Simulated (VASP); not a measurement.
# AlAs in VASP: notebook

Runs on AlAs. Level: PBE+D3(BJ). Tasks: single point.

All numbers are computed with VASP 6.6.1; they aren't measurements. Logs are shortened: lines on timing, memory, paths and dates and some standing lists are left out, and cuts for length are marked.

**1. The cell of the first run**

The cell holds a slab with vacuum, 4 atoms: a = 4.038 Å, b = 4.038 Å, c = 18.417 Å, α = 90.00°, β = 90.00°, γ = 120.00°.

**2. Single point, PBE+D3(BJ) (layers slid over each other)**

The input, INCAR:

```
ALGO     = Normal         # electronic algorithm
DIPOL    = 0.5 0.5 0.372
EDIFF    = 1E-6           # SCF threshold, eV
ENCUT    = 400            # plane-wave cutoff, eV
GGA      = PE             # functional
GGA_COMPAT= False        
IDIPOL   = 3            
ISIF     = 2              # what is computed and relaxed
ISMEAR   = 0              # smearing method
IVDW     = 12             # dispersion correction
LASPH    = True           # aspherical terms in the spheres
LCHARG   = True           # write CHGCAR
LDIPOL   = True         
LELF     = True           # ELF
LREAL    = False          # projectors in reciprocal space
LVACPOTAV= True         
LVHAR    = True         
LWAVE    = False          # write WAVECAR
NBANDS   = 16             # bands
NELM     = 120            # most SCF steps
NELMDL   = -8           
PREC     = Accurate       # precision mode
SIGMA    = 0.05           # smearing width, eV
```

The input, KPOINTS:

```
k-points
0
Gamma
  9 9 1
```

The input, POSCAR:

```
AlAs
1.0
    4.0381638224      0.0000000000      0.0000000000
   -2.0190819112      3.4971524548      0.0000000000
    0.0000000000      0.0000000000     18.4172775195
Al As
2 2
Direct
    0.3333333333      0.6666666667      0.2692384232
    0.4444444444      1.2222222222      0.4988401521
    0.6666666667      0.3333333333      0.2443357872
    0.7777777778      0.8888888889      0.4739375160
```

Potentials or basis: VASP PAW PBE potentials, release 64 (Al, As).

On the command line:

```bash
> cat potpaw_PBE.64/Al/POTCAR potpaw_PBE.64/As/POTCAR > POTCAR
> mpirun -np 1 vasp_std > vasp.out
```

OUTCAR:

```text
EDIFF = 1E-6
   ENCUT = 400
   GGA = PE
   ISIF = 2
   ISMEAR = 0
   IVDW = 12
   LASPH = True
   LREAL = False
   NELM = 120
   NELMDL = -8
   PREC = Accurate
 IVDW          = 12

 ion  position               nearest neighbor table
   1  0.333  0.667  0.269-   3 2.38   3 2.38   3 2.38
   2  0.444  0.222  0.499-   4 2.38   4 2.38   4 2.38
   3  0.667  0.333  0.244-   1 2.38   1 2.38   1 2.38
   4  0.778  0.889  0.474-   2 2.38   2 2.38   2 2.38

  LATTYP: Found a hexagonal cell.
 ALAT       =     4.0381638224
 C/A-ratio  =     4.5608049424

  Lattice vectors:

 A1 = (   4.0381638224,   0.0000000000,   0.0000000000)
 A2 = (  -2.0190819112,   3.4971524548,   0.0000000000)
 A3 = (   0.0000000000,   0.0000000000,  18.4172775195)

Analysis of symmetry for initial positions (statically):
=====================================================================
 Subroutine PRICEL returns:
 Original cell was already a primitive cell.

 Routine SETGRP: Setting up the symmetry group for a
 hexagonal supercell.

 Subroutine GETGRP returns: Found  2 space group operations
 (whereof  2 operations were pure point group operations)
 out of a pool of 24 trial point group operations.

The static configuration has the point symmetry C_1h.

Analysis of symmetry for dynamics (positions and initial velocities):
=====================================================================
 Subroutine PRICEL returns:
 Original cell was already a primitive cell.

 Routine SETGRP: Setting up the symmetry group for a
 hexagonal supercell.

 Subroutine GETGRP returns: Found  2 space group operations
 (whereof  2 operations were pure point group operations)
 out of a pool of 24 trial point group operations.

The dynamic configuration has the point symmetry C_1h.

 Subroutine INISYM returns: Found  2 space group operations
 (whereof  2 operations are pure point group operations),
 and found     1 'primitive' translations

----------------------------------------------------------------------------------------

                                     Primitive cell

  volume of cell :     260.0902

  direct lattice vectors                    reciprocal lattice vectors
     4.038163822  0.000000000  0.000000000     0.247637303  0.142973464  0.000000000
    -2.019081911  3.497152455  0.000000000     0.000000000  0.285946928  0.000000000
     0.000000000  0.000000000 18.417277520     0.000000000  0.000000000  0.054296842

  length of vectors
     4.038163822  4.038163822 18.417277520     0.285946928  0.285946928  0.054296842

[... 89 lines left out ...]
   ISIF   =      2    stress and relaxation
   ISYM   =      2    0-nonsym 1-usesym 2-fastsym
   POTIM  = 0.5000    time-step for ionic-motion
   TEBEG  =    0.0;   TEEND  =   0.0 temperature during run
   PSTRESS=    0.0 pullay stress
   NELECT =      16.0000    total number of electrons
   NUPDOWN=      -1.0000    fix difference up-down
   EMIN   =  10.00;   EMAX   =-10.00  energy-range for DOS
   EFERMI =   0.00;   METHOD = LEGACY
   ISMEAR =     0;   SIGMA  =   0.05  broadening in eV -4-tet -1-fermi 0-gaus
   EFERMI_NEDOS =   21; number of points for ismear=-14 and -15
   IALGO  =     38    algorithm
   IMIX   =      4    mixing-type and parameters
     AMIX     =   0.40;   BMIX     =  1.00
     AMIX_MAG =   1.60;   BMIX_MAG =  1.00
  volume/ion in A,a.u.               =      65.02       438.79
  Fermi-wavevector in a.u.,A,eV,Ry     =   0.646259  1.221253  5.682489  0.417651
  Thomas-Fermi vector in A             =   1.714184
   LORBIT       =      0    0 simple, 1 ext, 2 COOP (PROOUT), +10 PAW based schemes
   GGA     = PE    functional components
   LHFCALC =     F    Hartree Fock is set to
   AEXX    =    0.0000 exact exchange contribution
   IVDW    =    12    specifies the selected vdW correction
   LEPSILON=     F    determine dielectric tensor
   LRPA    =     F    only Hartree local field effects (RPA)
 non-spin polarized calculation
 Gauss-broadening in eV      SIGMA  =   0.05
  energy-cutoff  :      400.00
  volume of cell :      260.09
 maximum number of plane-waves:      4789
   NGX = 13   NGY = 13   NGZ = 61

 number of electron      15.9999999 magnetization

 dipolmoment           0.000000      0.000000     -0.122842 electrons x Angstroem

 Free energy of the ion-electron system (eV)
  ---------------------------------------------------
  ext. energy  EPLUGINS =         0.00000000
  ---------------------------------------------------
  free energy    TOTEN  =       -16.79721709 eV

  energy without entropy =      -16.79721709  energy(sigma->0) =      -16.79721709

 E-fermi :  -1.4625     XC(G=0):  -4.0902

 val. band max:       -1.7311932335   @ k =   0.3333   0.3333   0.0000
 cond. band min:      -0.6409191470   @ k =   0.0000   0.0000   0.0000
 fundamental gap:      1.0902740865
 Fermi energy:        -1.4624956278

 k-point     1 :       0.0000    0.0000    0.0000
  band No.  band energies     occupation
      1     -13.3524      2.00000
      2     -12.5653      2.00000
      3      -4.7962      2.00000
      4      -3.5197      2.00000
      5      -3.0030      2.00000
      6      -2.9951      2.00000
[... 433 lines left out ...]
      3      -7.3645      2.00000
      4      -6.5953      2.00000
      5      -5.3051      2.00000
      6      -4.5288      2.00000
[... 8 lines left out ...]
     15       4.2271      0.00000
     16       4.8196      0.00000

 [... further k-points ...]

------------------------ aborting loop because EDIFF is reached ----------------------------------------

 Edisp (eV)   -0.71189

 E8    (eV) :    -0.3197

  FORCE on cell =-STRESS in cart. coord.  units (eV):
  Direction    XX          YY          ZZ          XY          YZ          ZX
  --------------------------------------------------------------------------------------
  -------------------------------------------------------------------------------------
  Total      -0.01676     0.10418    -0.65958    -0.10474    -0.02197    -0.03805
  in kB      -0.10325     0.64177    -4.06305    -0.64521    -0.13531    -0.23436
  external pressure =       -1.17 kB  Pullay stress =        0.00 kB

 VOLUME and BASIS-vectors are now :
 -----------------------------------------------------------------------------
  energy-cutoff  :      400.00
  volume of cell :      260.09
      direct lattice vectors                 reciprocal lattice vectors
     4.038163822  0.000000000  0.000000000     0.247637303  0.142973464  0.000000000
    -2.019081911  3.497152455  0.000000000     0.000000000  0.285946928  0.000000000
     0.000000000  0.000000000 18.417277520     0.000000000  0.000000000  0.054296842

 POSITION                                       TOTAL-FORCE (eV/Angst)
 -----------------------------------------------------------------------------------
     -0.00000      2.33143      4.95864         0.031379      0.018116      0.141614
      1.34605      0.77714      9.18728         0.017665      0.010199     -0.061834
      2.01908      1.16572      4.50000        -0.016999     -0.009814      0.018704
      1.34605      3.10858      8.72864        -0.032045     -0.018501     -0.098485
 -----------------------------------------------------------------------------------
    total drift:                                0.000141      0.000081      0.000123

  FREE ENERGIE OF THE ION-ELECTRON SYSTEM (eV)
  ---------------------------------------------------
  free  energy   TOTEN  =       -17.5091083804 eV

  energy  without entropy=      -17.5091083804  energy(sigma->0) =      -17.50910838

 vacuum level on the upper side and lower side of the slab         2.349         3.923
```

OSZICAR:

```text
N       E                     dE             d eps       ncg     rms          rms(c)
DAV:   1     0.618980231394E+02    0.61898E+02   -0.41110E+03   800   0.565E+02
DAV:   2    -0.103731749412E+02   -0.72271E+02   -0.65417E+02  1184   0.110E+02
DAV:   3    -0.174853055225E+02   -0.71121E+01   -0.70359E+01  1112   0.371E+01
[... 17 lines left out ...]
DAV:  21    -0.167971971546E+02   -0.19503E-04   -0.10960E-06   920   0.329E-03    0.115E-03
DAV:  22    -0.167972137836E+02   -0.16629E-04   -0.80514E-07   944   0.274E-03    0.552E-04
DAV:  23    -0.167972153759E+02   -0.15924E-05   -0.63383E-08   800   0.820E-04    0.305E-04
DAV:  24    -0.167972169572E+02   -0.15813E-05   -0.12501E-07   736   0.940E-04    0.127E-04
DAV:  25    -0.167972170941E+02   -0.13685E-06   -0.22733E-08   960   0.422E-04
   1 F= -.17509108E+02 E0= -.17509108E+02  d E =-.199891E-15
```

It took 2.3 min on 1 thread of Intel Xeon (Emerald Rapids), shared host; peak memory 0.32 GiB.

What came out:

* Free energy: -17.5091 eV
* Largest force: 0.146 eV/Å
* Band gap on the k mesh: 1.09 eV (least direct gap 1.34 eV)
* Dispersion energy per atom: -0.178 eV

Forces in eV/Å, atoms in the order of the input:
```
Al   0.031  0.018  0.142
Al   0.018  0.010 -0.062
As  -0.017 -0.010  0.019
As  -0.032 -0.019 -0.098
```

Caveat: the cell differs from its parent crystal (layers slid over each other).

**3. Single point, PBE+D3(BJ) (layers slid over each other)**

The input, INCAR:

```
SYSTEM = AlAs
PREC     = Accurate       ! precision mode
ENCUT    = 400            ! plane-wave cutoff, eV
EDIFF    = 1E-6           ! SCF threshold, eV
ISMEAR   = 0              ! smearing method
SIGMA    = 0.05           ! smearing width, eV
LREAL    = .False.        ! projectors in reciprocal space
LASPH    = .True.         ! aspherical terms in the spheres
NELM     = 120            ! most SCF steps
ALGO     = Normal         ! electronic algorithm
ISIF     = 2              ! what is computed and relaxed
LWAVE    = .False.        ! write WAVECAR
LCHARG   = .False.        ! write CHGCAR
LDIPOL   = .True.       
IDIPOL   = 3            
DIPOL    = 0.5 0.5 0.372
GGA      = PE             ! functional
IVDW     = 12             ! dispersion correction
NBANDS   = 16             ! bands
GGA_COMPAT= .False.      
NELMDL   = -8
```

The input, KPOINTS:

```
Automatic mesh
0
Gamma
  9 9 1
  0 0 0
```

The input, POSCAR:

```
AlAs
1.0
    4.0381638224      0.0000000000      0.0000000000
   -2.0190819112      3.4971524548      0.0000000000
    0.0000000000      0.0000000000     18.4172775195
Al As
2 2
Direct
    0.3333333333      0.6666666667      0.2692384232
    0.8888888889      1.4444444444      0.4988401521
    0.6666666667      0.3333333333      0.2443357872
    1.2222222222      1.1111111111      0.4739375160
```

Potentials or basis: VASP PAW PBE potentials, release 64 (Al, As).

On the command line:

```bash
> cat potpaw_PBE.64/Al/POTCAR potpaw_PBE.64/As/POTCAR > POTCAR
> mpirun -np 1 vasp_std > vasp.out
```

Wall time 2.6 min (1 thread of Intel Xeon 8481C, shared host); peak memory 0.31 GiB.

The run converged. Its results:

```
Free energy                : -17.4925 eV
Largest force              : 0.119 eV/Å
Band gap on the k mesh     : 1.10 eV (least direct gap 1.39 eV)
Dispersion energy per atom : -0.178 eV
```

Forces in eV/Å, atoms in the order of the input:
```
Al  -0.024 -0.014  0.116
Al   0.002  0.001 -0.047
As   0.061  0.035  0.012
As  -0.039 -0.023 -0.080
```

Levels at points of the mesh, in eV from the valence-band top:
```csv
k point,band 6,band 7,band 8,band 9,band 10,band 11
"(0.00, 0.00, 0.00)",-1.24,-0.52,-0.52,1.10,1.93,3.07
```

Caveat: the cell differs from its parent crystal (layers slid over each other).
